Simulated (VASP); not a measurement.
BRu2, 3 atoms in the cell. The cell holds a cluster in a box, 3 atoms: a = 11.182 Å, b = 10.740 Å, c = 11.079 Å, α = 90.00°, β = 90.00°, γ = 90.00°. 

- Program: VASP 6.6.1
- Task: single point
- Functional: PBE
- Potentials or basis: VASP PAW PBE potentials, release 64 (B, Ru_pv)
- Cutoff: 420 eV
- k mesh: 1 × 1 × 1
- Occupations: fermi-dirac, width 0.1 eV
- Spin: collinear spin, antiferromagnetic start
- Starting moments: [0.0, 2.0, -2.0] μB
- Dipole correction: no
- Further INCAR settings: ALGO = Normal; EDIFF = 1e-06; NBANDS = 26

Potentials or basis: VASP PAW PBE potentials, release 64 (B, Ru_pv).

Run with:

```sh
$ cat potpaw_PBE.64/B/POTCAR potpaw_PBE.64/Ru_pv/POTCAR > POTCAR
$ mpirun -np 1 vasp_gam > vasp.out
```

Hardware: 1 thread of Intel Xeon 8481C, with other jobs on the host.

Q: Estimate the wall time of this run.

A: It took 3.1 min on 1 thread of Intel Xeon 8481C (shared host), peak memory 1.2 GiB. Counts: scf iterations 37, k points 1.
